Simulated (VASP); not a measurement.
# BiS2N (R-3m) in VASP: single point with r2SCAN

Aim: the single point of BiS2N with r2SCAN.

Program: VASP 6.6.1. These are calculated values, not measurements. Logs are shortened: lines on timing, memory, paths and dates and some standing lists are left out, and cuts for length are marked.

## Step 1: The cell of the first run

The structure is trigonal, space group R-3m (No. 166). Conventional cell: a = 3.880 Å, b = 3.880 Å, c = 16.459 Å, α = 90.00°, β = 90.00°, γ = 120.00°. Within 3.3 Å of N (site symmetry -3m) lie 6 S at 2.51 Å. Bi (site symmetry -3m) has 6 S at 2.76 Å and 6 N at 3.54 Å within 3.6 Å. S (site symmetry 3m) has 3 N at 2.51 Å and 3 Bi at 2.76 Å and 3 S at 3.17 Å within 3.3 Å.

## Step 2: Single point, r2SCAN

POSCAR reads:

```
BiS2N
1.0
    1.9399806185      3.3601449970     -0.0000000838
   -1.9399806185      3.3601449970     -0.0000000838
    0.0000000000     -2.2400965278      5.4862970601
N Bi S
1 1 2
Direct
    0.5000000000      0.5000000000      0.5000000000
    0.0000000000      0.0000000000      0.0000000000
    0.2348550249      0.2348550249      0.7045650748
    0.7651449751      0.7651449751      0.2954349252
```

INCAR.step1 reads:

```
PREC = Accurate
ENCUT = 520
ISMEAR = 1
SIGMA = 0.0203
LREAL = False
LASPH = True
NELM = 80
NBANDS = 24
GGA = PE
ALGO = Normal
EDIFF = 1E-4
LWAVE = True
LCHARG = False
```

INCAR.step2 reads:

```
PREC = Accurate
ENCUT = 520
EDIFF = 1E-6
ISMEAR = 1
SIGMA = 0.0203
LREAL = False
LASPH = True
NELM = 80
ALGO = Normal
ISIF = 2
LWAVE = False
LCHARG = False
METAGGA = R2SCAN
LMIXTAU = True
NBANDS = 24
ISTART = 1
```

KPOINTS reads:

```
regular mesh
0
Gamma
  7 7 7
```

Potentials or basis: VASP PAW PBE potentials, release 64 (N, Bi_d, S).

On the command line:

```bash
cat potpaw_PBE.64/N/POTCAR potpaw_PBE.64/Bi_d/POTCAR potpaw_PBE.64/S/POTCAR > POTCAR
cp INCAR.step1 INCAR
mpirun -np 1 vasp_std > vasp.out
cp INCAR.step2 INCAR
mpirun -np 1 vasp_std > vasp.out
```

OUTCAR:

```text
PREC = Accurate
   ENCUT = 520
   EDIFF = 1E-6
   ISMEAR = 1
   LREAL = False
   LASPH = True
   NELM = 80
   ISIF = 2
   METAGGA = R2SCAN
   ISTART = 1

 ion  position               nearest neighbor table
   1  0.500  0.500  0.500-
   2  0.000  0.000  0.000-   3 2.76   4 2.76   4 2.76   4 2.76   3 2.76   3 2.76
   3  0.235  0.235  0.705-   2 2.76   2 2.76   2 2.76
   4  0.765  0.765  0.295-   2 2.76   2 2.76   2 2.76

  LATTYP: Found a trigonal (rhomboedric) cell.
 ALAT       =     5.9260010028
 COS(alpha) =     0.7856609327

  Lattice vectors:

 A1 = (  -1.9399806185,   1.1200484692,   5.4862969763)
 A2 = (   0.0000000000,  -2.2400965278,   5.4862970601)
 A3 = (   1.9399806185,   1.1200484692,   5.4862969763)

Analysis of symmetry for initial positions (statically):
=====================================================================
 Subroutine PRICEL returns:
 Original cell was already a primitive cell.

 Routine SETGRP: Setting up the symmetry group for a
 trigonal (rhombohedral) supercell.

 Subroutine GETGRP returns: Found 12 space group operations
 (whereof 12 operations were pure point group operations)
 out of a pool of 12 trial point group operations.

The static configuration has the point symmetry D_3d.

Analysis of symmetry for dynamics (positions and initial velocities):
=====================================================================
 Subroutine PRICEL returns:
 Original cell was already a primitive cell.

 Routine SETGRP: Setting up the symmetry group for a
 trigonal (rhombohedral) supercell.

 Subroutine GETGRP returns: Found 12 space group operations
 (whereof 12 operations were pure point group operations)
 out of a pool of 12 trial point group operations.

The dynamic configuration has the point symmetry D_3d.

 Subroutine INISYM returns: Found 12 space group operations
 (whereof 12 operations are pure point group operations),
 and found     1 'primitive' translations

----------------------------------------------------------------------------------------

                                     Primitive cell

  volume of cell :      71.5261

  direct lattice vectors                    reciprocal lattice vectors
[... 83 lines left out ...]
   ISTART =      1    job   : 0-new  1-cont  2-samecut
   ICHARG =      0    charge: 1-file 2-atom 10-const
   ISPIN  =      1    spin polarized calculation?
   LNONCOLLINEAR =      F non collinear calculations
   LSORBIT =      F    spin-orbit coupling
   LASPH  =      T    aspherical Exc in radial PAW
   ENCUT  =  520.0 eV  38.22 Ry    6.18 a.u.   7.21  7.21 11.02*2*pi/ulx,y,z
   NELM   =     80;   NELMIN=  2; NELMDL=  0     # of ELM steps
   EDIFF  = 0.1E-05   stopping-criterion for ELM
   LREAL  =      F    real-space projection
   EDIFFG = 0.1E-04   stopping-criterion for IOM
   NSW    =      0    number of steps for IOM
   IBRION =     -1    ionic relax: 0-MD 1-quasi-New 2-CG
   NFREE  =      0    steps in history (QN), initial steepest desc. (CG)
   ISIF   =      2    stress and relaxation
   ISYM   =      2    0-nonsym 1-usesym 2-fastsym
   POTIM  = 0.5000    time-step for ionic-motion
   TEBEG  =    0.0;   TEEND  =   0.0 temperature during run
   PSTRESS=    0.0 pullay stress
   NELECT =      32.0000    total number of electrons
   NUPDOWN=      -1.0000    fix difference up-down
   EMIN   =  10.00;   EMAX   =-10.00  energy-range for DOS
   EFERMI =   0.00;   METHOD = LEGACY
   ISMEAR =     1;   SIGMA  =   0.02  broadening in eV -4-tet -1-fermi 0-gaus
   EFERMI_NEDOS =   21; number of points for ismear=-14 and -15
   IALGO  =     38    algorithm
   IMIX   =      4    mixing-type and parameters
     AMIX     =   0.40;   BMIX     =  1.00
     AMIX_MAG =   1.60;   BMIX_MAG =  1.00
  volume/ion in A,a.u.               =      17.88       120.67
  Fermi-wavevector in a.u.,A,eV,Ry     =   1.252093  2.366113 21.330355  1.567737
  Thomas-Fermi vector in A             =   2.386010
   LORBIT       =      0    0 simple, 1 ext, 2 COOP (PROOUT), +10 PAW based schemes
   METAGGA = R2SCAN    functional components
   LHFCALC =     F    Hartree Fock is set to
   AEXX    =    0.0000 exact exchange contribution
   IVDW    =     0    specifies the selected vdW correction
   LEPSILON=     F    determine dielectric tensor
   LRPA    =     F    only Hartree local field effects (RPA)
 non-spin polarized calculation
 Methfessel and Paxton  Order N= 1 SIGMA  =   0.02
  energy-cutoff  :      520.00
  volume of cell :       71.53
 maximum number of plane-waves:      1945
 NGX is ok and might be reduce to    30

 number of electron      31.9999998 magnetization

 Free energy of the ion-electron system (eV)
  ---------------------------------------------------
  ext. energy  EPLUGINS =         0.00000000
  ---------------------------------------------------
  free energy    TOTEN  =       -78.79496472 eV

  energy without entropy =      -78.79496330  energy(sigma->0) =      -78.79496425

 E-fermi :   6.9383     XC(G=0): -11.3755

 val. band max:        6.9171642099   @ k =   0.2857   0.0000   0.1429
 cond. band min:       6.9449904198   @ k =  -0.4286   0.1429   0.0000
 fundamental gap:      0.0278262099
 Fermi energy:         6.9382772092

 k-point     1 :       0.0000    0.0000    0.0000
  band No.  band energies     occupation
      1     -16.9358      2.00000
      2     -16.9358      2.00000
      3     -16.8965      2.00000
      4     -16.8787      2.00000
      5     -16.8787      2.00000
      6      -9.9531      2.00000
[... 637 lines left out ...]
     23      14.1751      0.00000
     24      16.7018      0.00000

 [... further k-points ...]
[... 5 lines left out ...]
  --------------------------------------------------------------------------------------
  -------------------------------------------------------------------------------------
  Total       -0.0137354     -0.0137354     -0.0239316      0.0000000     -0.0000000     -0.0000000
  in kB       -0.3076717     -0.3076717     -0.5360661      0.0000000     -0.0000000     -0.0000000
  external PRESSURE =      -0.3838032 kB  Pullay stress =       0.0000000 kB

 VOLUME and BASIS-vectors are now :
 -----------------------------------------------------------------------------
  energy-cutoff  :      520.00
  volume of cell :       71.53
      direct lattice vectors                 reciprocal lattice vectors
     1.939980618  3.360144997 -0.000000084     0.257734534  0.148803104  0.060757431
    -1.939980618  3.360144997 -0.000000084    -0.257734534  0.148803104  0.060757431
     0.000000000 -2.240096528  5.486297060     0.000000000  0.000000005  0.182272305

 POSITION                                       TOTAL-FORCE (eV/Angst)
 -----------------------------------------------------------------------------------
      0.00000      2.24010      2.74315        -0.000000      0.000000      0.000000
      0.00000      0.00000      0.00000         0.000000      0.000000      0.000000
      0.00000      0.00000      3.86545         0.000000     -0.000000     -0.000190
      0.00000      4.48019      1.62084         0.000000      0.000000      0.000190
 -----------------------------------------------------------------------------------
    total drift:                               -0.000000      0.000000      0.000000

  FREE ENERGIE OF THE ION-ELECTRON SYSTEM (eV)
  ---------------------------------------------------
  free  energy   TOTEN  =       -78.7949647185 eV

  energy  without entropy=      -78.7949633015  energy(sigma->0) =      -78.79496425
```

It took 3.6 min on 1 thread of Intel Xeon 8481C, shared host; peak memory 0.25 GiB.

What came out:

```yaml
Free_energy: -78.7950 eV
Pressure: 0.0 GPa
Band_gap_on_the_k_mesh: zero (bands 16 and 17 overlap by 2.00 eV)
```

Caveat: the PAW data sets were made with another functional, which shifts forces and pressure a little; spin-orbit coupling is left out, which moves the levels of the heavy elements.

The gap in the log of VASP goes by the Fermi energy; the results here count the filled bands.